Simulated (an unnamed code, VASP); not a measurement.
## TaN in VASP and in the unnamed code

File POSCAR:

```
TaN
1.0
    0.0000000000      2.1790000000      2.1790000000
    2.1790000000      0.0000000000      2.1790000000
    2.1790000000      2.1790000000      0.0000000000
Ta N
1 1
Direct
    0.5000000000      0.5000000000      0.5000000000
    0.0000000000      0.0000000000      0.0000000000
```

The input INCAR.step1:

```
SYSTEM = TaN
PREC = Accurate
ENCUT = 770
ISMEAR = -1
SIGMA = 0.1
LREAL = .False.
LASPH = .True.
NELM = 120
NBANDS = 16
GGA = PE
ALGO = Normal
EDIFF = 1E-5
LWAVE = .True.
LCHARG = .False.
GGA_COMPAT = .False.
```

The input INCAR.step2:

```
SYSTEM = TaN
PREC = Accurate
ENCUT = 770
EDIFF = 1E-6
ISMEAR = -1
SIGMA = 0.1
LREAL = .False.
LASPH = .True.
NELM = 120
ALGO = Normal
ISIF = 2
LWAVE = .False.
LCHARG = .True.
METAGGA = R2SCAN
LMIXTAU = .True.
LELF = .True.
LVHAR = .True.
NBANDS = 16
ISTART = 1
GGA_COMPAT = .False.
```

KPOINTS

```
Automatic mesh
0
Gamma
  13 13 13
  0 0 0
```

Input for the unnamed code:

```yaml
crystal:
  lattice:
    bravais: fcc
    a: 4.358
  space_group: 225
  atoms:
    - { symbol: Ta, position: [0.5, 0.0, 0.0] }
    - { symbol: "N", position: [0.0, 0.0, 0.0] }
  reduce_to_primitive: true
basis:
  ecutwfc: 625.0
kpoints:
  mp_grid:
    grid: [13, 13, 13]
hamiltonian:
  xc: r2scan
scf:
  occupations:
    method: fermi_dirac
    width: 0.1
output:
  stress: true
```

Alike in both runs: task single point; functional r2SCAN; k mesh 13 × 13 × 13; occupations fermi-dirac, width 0.1 eV; no spin polarisation.

|  | VASP | unnamed code |
| --- | --- | --- |
| version | VASP 6.6.1 | unnamed code |
| potentials or method | VASP PAW PBE potentials, release 64 (Ta_sv_GW, N), cutoff 770 eV | plane waves, PAW |
| valence electrons in the cell | 18 | 18 |

The unnamed code gave:

| Property | Result |
| --- | --- |
| pressure (GPa) | 9.8 |

Q: Estimate VASP's values.

A: Pressure (GPa): 9.9.

VASP's potentials were made for PBE, not for r2SCAN. With one functional, cell and mesh, what is left measures potentials, basis and numerics.

Neither program's run includes spin-orbit coupling.
